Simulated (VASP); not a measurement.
# WSe2 in VASP: notebook

WSe2 is run at these levels: PBEsol; tasks: single point.

All numbers are computed with VASP 6.6.1; they aren't measurements. Logs are shortened: lines on timing, memory, paths and dates and some standing lists are left out, and cuts for length are marked.

### Step 1. The cell of the first run

The cell holds a slab with vacuum, 3 atoms: a = 3.318 Å, b = 3.207 Å, c = 16.658 Å, α = 90.00°, β = 90.00°, γ = 121.16°.

### Step 2. Single point, PBEsol (strain -0.0450 x Voigt [0, 1, 0, 0, 0, 0])

Input file INCAR:

```
SYSTEM = WSe2
PREC = Accurate
ENCUT = 520
EDIFF = 1E-6
ISMEAR = 0
SIGMA = 0.05
LREAL = .False.
LASPH = .True.
NELM = 60
ALGO = Normal
ISIF = 2
LWAVE = .False.
LCHARG = .False.
GGA = PS
NBANDS = 20
```

Input file KPOINTS:

```
regular mesh
0
Gamma
  12 12 2
  0 0 0
```

Input file POSCAR:

```
WSe2
1.0
    3.3179375931      0.0000000000      0.0000000000
   -1.6589687966      2.7441144228      0.0000000000
    0.0000000000      0.0000000000     16.6581424200
W Se
1 2
Direct
    0.0000000000      0.0000000000      0.0000000000
    0.3333333333      0.6666666667      0.0997865200
    0.3333333333      0.6666666667      0.9002134800
```

Potentials or basis: VASP PAW PBE potentials, release 64 (W_sv, Se).

Run with:

```sh
cat potpaw_PBE.64/W_sv/POTCAR potpaw_PBE.64/Se/POTCAR > POTCAR
mpirun -np 1 vasp_std > vasp.out
```

OUTCAR:

```text
SYSTEM = WSe2
   PREC = Accurate
   ENCUT = 520
   EDIFF = 1E-6
   ISMEAR = 0
   LREAL = .False.
   LASPH = .True.
   NELM = 60
   ISIF = 2
   GGA = PS

 ion  position               nearest neighbor table
   1  0.000  0.000  0.000-   2 2.47   3 2.47   2 2.52   3 2.52   2 2.52   3 2.52
   2  0.333  0.667  0.100-   1 2.47   1 2.52   1 2.52
   3  0.333  0.667  0.900-   1 2.47   1 2.52   1 2.52

  Warning from LATTYP: Monoclinic adjustment (A1->A3, A2->A1, A3->A2)!
  LATTYP: Found a base centered orthorhombic cell.
 ALAT       =     3.3179375931
 B/A-ratio  =     1.6541085212
 C/A-ratio  =     5.0206316281

  Lattice vectors:

 A1 = (   1.6589687966,  -2.7441144228,   0.0000000000)
 A2 = (   1.6589687965,   2.7441144228,   0.0000000000)
 A3 = (   0.0000000000,   0.0000000000,  16.6581424200)

Analysis of symmetry for initial positions (statically):
=====================================================================
 Subroutine PRICEL returns:
 Original cell was already a primitive cell.

 Routine SETGRP: Setting up the symmetry group for a
 base centered orthorhombic supercell.

 Subroutine GETGRP returns: Found  4 space group operations
 (whereof  4 operations were pure point group operations)
 out of a pool of  8 trial point group operations.

The static configuration has the point symmetry C_2v.

Analysis of symmetry for dynamics (positions and initial velocities):
=====================================================================
 Subroutine PRICEL returns:
 Original cell was already a primitive cell.

 Routine SETGRP: Setting up the symmetry group for a
 base centered orthorhombic supercell.

 Subroutine GETGRP returns: Found  4 space group operations
 (whereof  4 operations were pure point group operations)
 out of a pool of  8 trial point group operations.

The dynamic configuration has the point symmetry C_2v.

 Subroutine INISYM returns: Found  4 space group operations
 (whereof  4 operations are pure point group operations),
 and found     1 'primitive' translations

----------------------------------------------------------------------------------------

                                     Primitive cell

  volume of cell :     151.6691
[... 85 lines left out ...]
   ISPIN  =      1    spin polarized calculation?
   LNONCOLLINEAR =      F non collinear calculations
   LSORBIT =      F    spin-orbit coupling
   LASPH  =      T    aspherical Exc in radial PAW
   ENCUT  =  520.0 eV  38.22 Ry    6.18 a.u.   6.17  5.96 30.97*2*pi/ulx,y,z
   NELM   =     60;   NELMIN=  2; NELMDL= -5     # of ELM steps
   EDIFF  = 0.1E-05   stopping-criterion for ELM
   LREAL  =      F    real-space projection
   EDIFFG = 0.1E-04   stopping-criterion for IOM
   NSW    =      0    number of steps for IOM
   IBRION =     -1    ionic relax: 0-MD 1-quasi-New 2-CG
   NFREE  =      0    steps in history (QN), initial steepest desc. (CG)
   ISIF   =      2    stress and relaxation
   ISYM   =      2    0-nonsym 1-usesym 2-fastsym
   POTIM  = 0.5000    time-step for ionic-motion
   TEBEG  =    0.0;   TEEND  =   0.0 temperature during run
   PSTRESS=    0.0 pullay stress
   NELECT =      26.0000    total number of electrons
   NUPDOWN=      -1.0000    fix difference up-down
   EMIN   =  10.00;   EMAX   =-10.00  energy-range for DOS
   EFERMI =   0.00;   METHOD = LEGACY
   ISMEAR =     0;   SIGMA  =   0.05  broadening in eV -4-tet -1-fermi 0-gaus
   EFERMI_NEDOS =   21; number of points for ismear=-14 and -15
   IALGO  =     38    algorithm
   IMIX   =      4    mixing-type and parameters
     AMIX     =   0.40;   BMIX     =  1.00
     AMIX_MAG =   1.60;   BMIX_MAG =  1.00
  volume/ion in A,a.u.               =      50.56       341.17
  Fermi-wavevector in a.u.,A,eV,Ry     =   0.909425  1.718564 11.252754  0.827054
  Thomas-Fermi vector in A             =   2.033468
   LORBIT       =      0    0 simple, 1 ext, 2 COOP (PROOUT), +10 PAW based schemes
   GGA     = PS    functional components
   LHFCALC =     F    Hartree Fock is set to
   AEXX    =    0.0000 exact exchange contribution
   IVDW    =     0    specifies the selected vdW correction
   LEPSILON=     F    determine dielectric tensor
   LRPA    =     F    only Hartree local field effects (RPA)
 non-spin polarized calculation
 Gauss-broadening in eV      SIGMA  =   0.05
  energy-cutoff  :      520.00
  volume of cell :      151.67
 maximum number of plane-waves:      4120
 NGX is ok and might be reduce to    28

 number of electron      25.9999998 magnetization

 Free energy of the ion-electron system (eV)
  ---------------------------------------------------
  ext. energy  EPLUGINS =         0.00000000
  ---------------------------------------------------
  free energy    TOTEN  =       -23.17919990 eV

  energy without entropy =      -23.17919990  energy(sigma->0) =      -23.17919990

 E-fermi :  -0.5010     XC(G=0):  -4.8763

 val. band max:       -0.7439250161   @ k =   0.3333   0.3333   0.0000
 cond. band min:       0.9651016002   @ k =   0.1667   0.1667   0.0000
 fundamental gap:      1.7090266164
 Fermi energy:        -0.5009983671

 k-point     1 :       0.0000    0.0000    0.0000
  band No.  band energies     occupation
      1     -74.6242      2.00000
      2     -38.9243      2.00000
      3     -38.7784      2.00000
      4     -38.7097      2.00000
      5     -15.7972      2.00000
      6     -14.4390      2.00000
[... 541 lines left out ...]
     19       7.4753      0.00000
     20       7.6182      0.00000

 [... further k-points ...]

------------------------ aborting loop because EDIFF is reached ----------------------------------------

  FORCE on cell =-STRESS in cart. coord.  units (eV):
  Direction    XX          YY          ZZ          XY          YZ          ZX
  --------------------------------------------------------------------------------------
  -------------------------------------------------------------------------------------
  Total       -0.0694294      3.1102525      1.5130825     -0.0000000      0.0000000      0.0000000
  in kB       -0.7334270     32.8555868     15.9836580     -0.0000000      0.0000000      0.0000000
  external PRESSURE =      16.0352726 kB  Pullay stress =       0.0000000 kB

 VOLUME and BASIS-vectors are now :
 -----------------------------------------------------------------------------
  energy-cutoff  :      520.00
  volume of cell :      151.67
      direct lattice vectors                 reciprocal lattice vectors
     3.317937593  0.000000000  0.000000000     0.301392046  0.182208145  0.000000000
    -1.658968797  2.744114423  0.000000000     0.000000000  0.364416291  0.000000000
     0.000000000  0.000000000 16.658142420     0.000000000  0.000000000  0.060030703

 POSITION                                       TOTAL-FORCE (eV/Angst)
 -----------------------------------------------------------------------------------
      0.00000      0.00000      0.00000         0.000000     -0.429048      0.000000
     -0.00000      1.82941      1.66226        -0.000000      0.214524      0.458786
     -0.00000      1.82941     14.99588        -0.000000      0.214524     -0.458786
 -----------------------------------------------------------------------------------
    total drift:                                0.000001     -0.000066     -0.000000

  FREE ENERGIE OF THE ION-ELECTRON SYSTEM (eV)
  ---------------------------------------------------
  free  energy   TOTEN  =       -23.1791999001 eV

  energy  without entropy=      -23.1791999001  energy(sigma->0) =      -23.17919990
```

OSZICAR:

```text
N       E                     dE             d eps       ncg     rms          rms(c)
DAV:   1     0.170108592363E+03    0.17011E+03   -0.12052E+04  4112   0.110E+03
DAV:   2    -0.109625919951E+02   -0.18107E+03   -0.17533E+03  4432   0.261E+02
DAV:   3    -0.239255669967E+02   -0.12963E+02   -0.12869E+02  4652   0.642E+01
[... 12 lines left out ...]
DAV:  16    -0.231791259518E+02   -0.70942E-04   -0.10410E-05  4396   0.110E-02    0.740E-03
DAV:  17    -0.231791821762E+02   -0.56224E-04   -0.41976E-06  3448   0.608E-03    0.467E-03
DAV:  18    -0.231791941342E+02   -0.11958E-04   -0.42722E-07  3656   0.194E-03    0.150E-03
DAV:  19    -0.231791992775E+02   -0.51433E-05   -0.25214E-07  2984   0.123E-03    0.359E-04
DAV:  20    -0.231791999001E+02   -0.62259E-06   -0.17026E-08  2816   0.408E-04
   1 F= -.23179200E+02 E0= -.23179200E+02  d E =-.219443E-13
```

stdout:

```text
POSCAR found type information on POSCAR W Se
 POSCAR found :  2 types and       3 ions
 scaLAPACK will be used
 -----------------------------------------------------------------------------
|                                                                             |
|                                                                             |
|     You enforced a specific xc type in the INCAR file but a different       |
|     I HOPE YOU KNOW WHAT YOU ARE DOING!                                     |
|                                                                             |
 -----------------------------------------------------------------------------

 LDA part: xc-table for (Slater+PW92), standard interpolation
 POSCAR, INCAR and KPOINTS ok, starting setup
 FFT: planning ... GRIDC
 FFT: planning ... GRID_SOFT
 FFT: planning ... GRID
 WAVECAR not read
 entering main loop
```

Wall time 2.7 min (1 thread of AMD EPYC 9R45 (Zen 5), shared host); peak memory 0.41 GiB.

Results:

```yaml
Free_energy: -23.1792 eV
Largest_force: 0.506 eV/Å
Band_gap_on_the_k_mesh: 1.71 eV (least direct gap 1.75 eV)
```

Forces in eV/Å, atoms in the order of the input:
```
W    0.000 -0.429  0.000
Se   0.000  0.215  0.459
Se   0.000  0.215 -0.459
```

Caveat: the cell differs from its parent crystal (strain -0.0450 x Voigt [0, 1, 0, 0, 0, 0]); there is no dipole correction, which matters where the two faces differ; the PAW data sets were made with another functional, which shifts forces and pressure a little; spin-orbit coupling is left out, which moves the levels of the heavy elements.

### Step 3. Single point, PBEsol (strain -0.0300 x Voigt [0, 1, 0, 0, 0, 0])

Input file INCAR:

```
SYSTEM = WSe2
PREC = Accurate ; ENCUT = 520
EDIFF = 1E-6 ; ISMEAR = 0
SIGMA = 0.05 ; LREAL = .FALSE.
LASPH = .TRUE. ; NELM = 80
ALGO = Normal ; ISIF = 2
LWAVE = .FALSE. ; LCHARG = .FALSE.
GGA = PS ; NBANDS = 20
```

Input file KPOINTS:

```
Automatic mesh
0
G
  12 12 2
  0 0 0
```

Edit POSCAR of step 2 so:

```diff
@@ -3,3 +3,3 @@
     3.3179375931      0.0000000000      0.0000000000
-   -1.6589687966      2.7441144228      0.0000000000
+   -1.6589687966      2.7872156965      0.0000000000
     0.0000000000      0.0000000000     16.6581424200
```

Potentials or basis: VASP PAW PBE potentials, release 64 (W_sv, Se).

Run with:

```sh
cat potpaw_PBE.64/W_sv/POTCAR potpaw_PBE.64/Se/POTCAR > POTCAR
mpirun -np 1 vasp_std > vasp.out
```

OUTCAR:

```text
SYSTEM = WSe2
   PREC = Accurate
   ENCUT = 520
   EDIFF = 1E-6
   ISMEAR = 0
   LREAL = .FALSE.
   LASPH = .TRUE.
   NELM = 80
   ISIF = 2
   GGA = PS

 ion  position               nearest neighbor table
   1  0.000  0.000  0.000-   2 2.49   3 2.49   2 2.53   3 2.53   2 2.53   3 2.53
   2  0.333  0.667  0.100-   1 2.49   1 2.53   1 2.53
   3  0.333  0.667  0.900-   1 2.49   1 2.53   1 2.53

  Warning from LATTYP: Monoclinic adjustment (A1->A3, A2->A1, A3->A2)!
  LATTYP: Found a base centered orthorhombic cell.
 ALAT       =     3.3179375931
 B/A-ratio  =     1.6800892834
[... 749 lines left out ...]
  Direction    XX          YY          ZZ          XY          YZ          ZX
  --------------------------------------------------------------------------------------
  -------------------------------------------------------------------------------------
  Total       -0.5013191      1.5331086      0.8874950     -0.0000000      0.0000000      0.0000000
  in kB       -5.2138612     15.9447654      9.2302007     -0.0000000      0.0000000      0.0000000
  external PRESSURE =       6.6537016 kB  Pullay stress =       0.0000000 kB

 VOLUME and BASIS-vectors are now :
 -----------------------------------------------------------------------------
  energy-cutoff  :      520.00
  volume of cell :      154.05
      direct lattice vectors                 reciprocal lattice vectors
     3.317937593  0.000000000  0.000000000     0.301392046  0.179390494  0.000000000
    -1.658968797  2.787215697  0.000000000     0.000000000  0.358780988  0.000000000
     0.000000000  0.000000000 16.658142420     0.000000000  0.000000000  0.060030703

 POSITION                                       TOTAL-FORCE (eV/Angst)
 -----------------------------------------------------------------------------------
      0.00000      0.00000      0.00000         0.000000     -0.260166      0.000000
     -0.00000      1.85814      1.66226        -0.000000      0.130083      0.270572
     -0.00000      1.85814     14.99588        -0.000000      0.130083     -0.270572
 -----------------------------------------------------------------------------------
    total drift:                                0.000001      0.000017     -0.000000

  FREE ENERGIE OF THE ION-ELECTRON SYSTEM (eV)
  ---------------------------------------------------
  free  energy   TOTEN  =       -23.2154333270 eV

  energy  without entropy=      -23.2154333270  energy(sigma->0) =      -23.21543333
```

stdout:

```text
POSCAR found type information on POSCAR W Se
 POSCAR found :  2 types and       3 ions
 scaLAPACK will be used
 -----------------------------------------------------------------------------
|                                                                             |
|                                                                             |
|     You enforced a specific xc type in the INCAR file but a different       |
|     I HOPE YOU KNOW WHAT YOU ARE DOING!                                     |
|                                                                             |
 -----------------------------------------------------------------------------

 LDA part: xc-table for (Slater+PW92), standard interpolation
 POSCAR, INCAR and KPOINTS ok, starting setup
 FFT: planning ... GRIDC
 FFT: planning ... GRID_SOFT
 FFT: planning ... GRID
 WAVECAR not read
 entering main loop
```

Run time: 2.7 min. Hardware: 1 thread of AMD EPYC 9R45 (Zen 5), shared host; peak memory 0.41 GiB.

What came out:

* Free energy: -23.2154 eV
* Largest force: 0.300 eV/Å
* Band gap on the k mesh: 1.67 eV

Forces on the atoms (eV/Å):
```
W    0.000 -0.260  0.000
Se   0.000  0.130  0.271
Se   0.000  0.130 -0.271
```

Levels at points of the mesh, in eV from the valence-band top:
| k point | band 9 | band 10 | band 11 | band 12 | band 13 | band 14 | band 15 | band 16 | band 17 | band 18 |
| --- | --- | --- | --- | --- | --- | --- | --- | --- | --- | --- |
| (0.00, 0.00, 0.00) | -2.23 | -2.20 | -1.27 | -1.14 | -0.39 | 2.94 | 3.17 | 3.23 | 3.43 | 4.38 |
| (0.50, 0.00, 0.00) | -4.29 | -2.94 | -2.18 | -1.06 | -0.75 | 2.47 | 2.91 | 3.81 | 4.44 | 4.66 |
| (0.00, 0.50, 0.00) | -4.23 | -3.26 | -2.10 | -1.10 | -0.94 | 2.56 | 2.90 | 3.75 | 4.48 | 4.57 |
| (0.00, 0.00, 0.50) | -2.23 | -2.20 | -1.27 | -1.14 | -0.39 | 2.94 | 3.17 | 3.23 | 3.43 | 4.47 |
| (0.50, 0.00, 0.50) | -4.29 | -2.94 | -2.18 | -1.06 | -0.75 | 2.47 | 2.91 | 3.81 | 4.44 | 4.66 |
| (0.00, 0.50, 0.50) | -4.23 | -3.26 | -2.10 | -1.10 | -0.94 | 2.56 | 2.90 | 3.75 | 4.48 | 4.57 |

Caveat: the cell differs from its parent crystal (strain -0.0300 x Voigt [0, 1, 0, 0, 0, 0]); there is no dipole correction, which matters where the two faces differ; the PAW data sets were made with another functional, which shifts forces and pressure a little; spin-orbit coupling is left out, which moves the levels of the heavy elements.

### Step 4. Single point, PBEsol (strain -0.0150 x Voigt [0, 1, 0, 0, 0, 0])

Input file INCAR:

```
PREC = Accurate
ENCUT = 520
EDIFF = 1E-7
ISMEAR = 0
SIGMA = 0.05
LREAL = False
LASPH = True
NELM = 60
ALGO = Normal
ISIF = 2
LWAVE = False
LCHARG = False
GGA = PS
NBANDS = 20
```

Input file KPOINTS:

```
regular mesh
0
Gamma
  12 12 2
```

Edit POSCAR of step 3 so:

```diff
@@ -3,3 +3,3 @@
     3.3179375931      0.0000000000      0.0000000000
-   -1.6589687966      2.7872156965      0.0000000000
+   -1.6589687966      2.8303169701      0.0000000000
     0.0000000000      0.0000000000     16.6581424200
```

Run with:

```sh
cat potpaw_PBE.64/W_sv/POTCAR potpaw_PBE.64/Se/POTCAR > POTCAR
mpirun -np 1 vasp_std > vasp.out
```

Run time: 3 min. Hardware: 1 thread of AMD EPYC 9R45 (Zen 5), shared host; peak memory 0.42 GiB.

Results (log left out):

- Free energy: -23.2278 eV
- Largest force: 0.118 eV/Å
- Band gap on the k mesh: 1.59 eV

Forces in eV/Å, atoms in the order of the input:
```
W    0.000 -0.118  0.000
Se   0.000  0.059  0.094
Se   0.000  0.059 -0.094
```

Levels at points of the mesh, in eV from the valence-band top:
| k point | band 9 | band 10 | band 11 | band 12 | band 13 | band 14 | band 15 | band 16 | band 17 | band 18 |
| --- | --- | --- | --- | --- | --- | --- | --- | --- | --- | --- |
| (0.00, 0.00, 0.00) | -2.31 | -2.15 | -1.27 | -1.21 | -0.32 | 2.94 | 3.08 | 3.16 | 3.29 | 4.34 |
| (0.50, 0.00, 0.00) | -4.23 | -2.98 | -2.12 | -1.02 | -0.86 | 2.42 | 2.82 | 3.77 | 4.38 | 4.55 |
| (0.00, 0.50, 0.00) | -4.20 | -3.13 | -2.08 | -1.02 | -0.96 | 2.45 | 2.83 | 3.74 | 4.44 | 4.47 |
| (0.00, 0.00, 0.50) | -2.31 | -2.15 | -1.27 | -1.21 | -0.32 | 2.94 | 3.08 | 3.16 | 3.29 | 4.41 |
| (0.50, 0.00, 0.50) | -4.23 | -2.98 | -2.12 | -1.02 | -0.86 | 2.42 | 2.82 | 3.77 | 4.38 | 4.55 |
| (0.00, 0.50, 0.50) | -4.20 | -3.13 | -2.08 | -1.02 | -0.96 | 2.45 | 2.83 | 3.74 | 4.44 | 4.47 |

Caveat: the cell differs from its parent crystal (strain -0.0150 x Voigt [0, 1, 0, 0, 0, 0]); there is no dipole correction, which matters where the two faces differ; the PAW data sets were made with another functional, which shifts forces and pressure a little; spin-orbit coupling is left out, which moves the levels of the heavy elements.

### Step 5. Overview

| cell | gap on the mesh (eV) | largest force (eV/Å) |
| --- | --- | --- |
| a = 3.318, b = 3.207, c = 16.658 Å, angles 90.0, 90.0, 121.2°, 3 atoms | 1.71 | 0.51 |
| a = 3.318, b = 3.244, c = 16.658 Å, angles 90.0, 90.0, 120.8°, 3 atoms | 1.67 | 0.30 |
| a = 3.318, b = 3.281, c = 16.658 Å, angles 90.0, 90.0, 120.4°, 3 atoms | 1.59 | 0.12 |

Alike in all rows: task single point; level PBEsol; potentials or basis VASP PAW PBE potentials, release 64 (W_sv, Se); no spin polarisation; k mesh 12 × 12 × 2; cutoff (eV) 520; smearing gaussian 0.05 eV.

Caveats: there is no dipole correction, which matters where the two faces differ; the PAW data sets were made with another functional, which shifts forces and pressure a little; spin-orbit coupling is left out, which moves the levels of the heavy elements.

Absolute energies hang on the potentials; compare differences alone.
